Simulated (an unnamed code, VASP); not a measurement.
**Two plane-wave programs on Sc3Al**

```
Sc Al
1.0
     4.43199    0.00000    0.00000
     0.00000    4.43199    0.00000
     0.00000    0.00000    4.43199
Sc Al
3 1
Cartesian
  2.1901 4.4275 2.1107
  4.3798 2.1172 2.2542
  2.2018 2.1411 4.4014
  0.0051 0.0254 4.3904
```

Alike in both runs: task single point; functional PBEsol; k mesh 4 × 4 × 4; occupations fermi-dirac, width 0.1 eV; no spin polarisation.

|  | VASP | unnamed code |
| --- | --- | --- |
| version | VASP 6.6.1 | unnamed code |
| potentials or method | VASP PAW PBE potentials, release 64 (Sc_sv, Al), cutoff 520 eV | plane waves, PAW |
| valence electrons in the cell | 36 | 36 |

```tsv
	VASP	unnamed code	unnamed code less VASP
pressure (GPa)	-2.0	-2.1	-0.07
traceless stress, the component that is largest in VASP (GPa)	-0.32	-0.31	+0.002
rms of the force components (eV/Å)	0.286	0.284	-0.0015
```

VASP's potentials were made for PBE, not for PBEsol. Atom by atom the forces differ by 0.002 eV/Å (rms over components). With one functional, cell and mesh, what is left measures potentials, basis and numerics. The unnamed code's warnings: stress scf threshold loose.
